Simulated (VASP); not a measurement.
Runs of VASP 6.6.1 on CdSe. The structure is that of space group Fm-3m (No. 225), or close to it. The cells are those of the table. 

| task | level | potentials or basis | cell | cutoff (eV) | smearing | gap on the mesh (eV) | pressure (GPa) |
| --- | --- | --- | --- | --- | --- | --- | --- |
| single point | r2SCAN | VASP PAW PBE potentials, release 64 (Cd, Se) | a = 4.091 Å, angles 60.0°, 2 atoms | 520 | fermi-dirac 0.05 eV | - | (b) |
| relaxation of cell and atoms | revPBE+D4 | VASP PAW PBE potentials, release 64 (Cd, Se) | relaxed from a = 4.064 Å, angles 60.0°, 2 atoms | 600 | fermi-dirac 0.05 eV | none | 0.0 |
| single point | PBE | VASP PAW PBE potentials, release 64 (Cd, Se) | a = 4.064 Å, angles 60.0°, 2 atoms | 520 | gaussian 0.024 eV | none | 0.0 |
| single point | PBE | VASP PAW PBE potentials, release 64 (Cd, Se) | a = 4.064 Å, angles 60.0°, 2 atoms | 500 | gaussian 0.03 eV | none | 0.0 |
| single point | PBE | VASP PAW PBE potentials, release 64 (Cd, Se) | a = 4.064 Å, angles 60.0°, 2 atoms | 520 | gaussian 0.027 eV | none | 0.0 |
| single point | LDA | VASP PAW LDA potentials, release 64 (Cd, Se) | a = 4.118 Å, angles 60.0°, 2 atoms | 520 | fermi-dirac 0.05 eV | none | (a) |
| single point | r2SCAN | VASP PAW PBE potentials, release 64 (Cd, Se) | a = 4.118 Å, angles 60.0°, 2 atoms | 550 | fermi-dirac 0.05 eV | - | -4.0 |
| single point | PBEsol | VASP PAW PBE potentials, release 64 (Cd, Se) | a = 4.009 Å, angles 60.0°, 2 atoms | 520 | fermi-dirac 0.05 eV | none | -1.1 |
| single point | r2SCAN | VASP PAW PBE potentials, release 64 (Cd, Se) | a = 4.118 Å, angles 60.0°, 2 atoms | 520 | fermi-dirac 0.05 eV | - | -4.0 |
| single point | PBE+D4 | VASP PAW PBE potentials, release 64 (Cd, Se) | a = 4.001 Å, angles 60.0°, 2 atoms | 520 | fermi-dirac 0.05 eV | none | 0.4 |
| single point | BLYP | VASP PAW PBE potentials, release 64 (Cd, Se) | a = 4.064 Å, angles 60.0°, 2 atoms | 520 | fermi-dirac 0.05 eV | none | 4.2 |
| single point | LDA | VASP PAW LDA potentials, release 64 (Cd, Se) | a = 3.981 Å, angles 60.0°, 2 atoms | 520 | fermi-dirac 0.05 eV | none | -2.0 |

Alike in all rows: no spin polarisation; k mesh 8 × 8 × 8.

Task: Fill in the values left out.

Result: (a) -7.3; (b) -2.9.

Caveats: the PAW data sets were made with another functional, which shifts forces and pressure a little (some runs); pairwise dispersion overbinds metals, which lowers pressure and volume (some runs).

A k mesh can miss the band edges, and the runs leave out spin-orbit coupling on Cd, Se.

A gap of «none» marks levels without a gap at the run's occupations.

Wall-clock times with 2 atoms in the input: LDA single point (2 runs), 6.4 to 9.1 s each; PBEsol single point, 20 s; PBE single point (3 runs), 18 to 23 s each; PBE+D4 single point, 25 s; r2SCAN single point (3 runs), 31 s to 2.1 min each; BLYP single point, 47 s; revPBE+D4 cell relaxation, 64 s. They ran on one MPI rank of various AMD EPYC and Intel Xeon processors. Launch command: `mpirun -np 1 vasp_std > vasp.out`. Each time covers all that its run computed. The hosts were shared with other jobs.
